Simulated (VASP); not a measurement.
Set up this calculation in VASP 6.6.1, as the native input.

```
Task                   : electric field gradients
Functional             : PBEsol
Potentials or basis    : VASP PAW PBE potentials, release 64 (Sb)
Cutoff                 : 400 eV
k mesh                 : 12 × 12 × 12
Occupations            : fermi-dirac, width 0.08 eV
Spin                   : no spin polarisation
Dipole correction      : no
Further INCAR settings : ALGO = Normal; EDIFF = 1e-08; NBANDS = 8
```

The structure of Sb lies in POSCAR:

```
Sb
1.0
    3.1600000000      0.0000000000      0.0000000000
    0.0000000000      3.1600000000      0.0000000000
    0.0000000000      0.0000000000      3.1916000000
Sb
1
Direct
    0.0000000000      0.0000000000      0.0000000000
```

This isn't the form of Sb at room conditions, which is rhombohedral.

This cell differs from its parent crystal: zz strain of +1 %.

The input as run:

INCAR

```
SYSTEM = Sb
ALGO = Normal
EDIFF = 1E-8
ENCUT = 400
GGA = PS
GGA_COMPAT = .FALSE.
ISIF = 2
ISMEAR = -1
LASPH = .TRUE.
LCHARG = .FALSE.
LEFG = .TRUE.
LREAL = .FALSE.
LWAVE = .FALSE.
NBANDS = 8
NELM = 120
PREC = Accurate
SIGMA = 0.08
```

KPOINTS

```
k-points
0
G
  12 12 12
  0 0 0
```

Potentials or basis: VASP PAW PBE potentials, release 64 (Sb).

Command:

```sh
$ cat potpaw_PBE.64/Sb/POTCAR > POTCAR
$ mpirun -np 1 vasp_std > vasp.out
```

Results of the run:

```yaml
Pressure: -5.0 GPa
Band_gap_on_the_k_mesh: zero (an odd number of electrons rules out a gap without spin polarisation)
Largest_electric_field_gradient_by_atom: Sb -2.1 V/Å²
```

Caveat: the cell differs from its parent crystal (zz strain of +1 %); the cell stands under tension; without QUAD_EFG the Cq values of the log hold for a quadrupole moment of 1 mb, not for the nuclei; the PAW data sets were made with another functional, which shifts forces and pressure a little; spin-orbit coupling is left out, which moves the levels of the heavy elements; an odd number of electrons without spin polarisation forces a metal; a magnetic or distorted state may lie lower.

Wall time 17 s on 1 thread of Intel(R) Xeon(R) Processor (Emerald Rapids), on a shared host, peak memory 0.16 GiB.
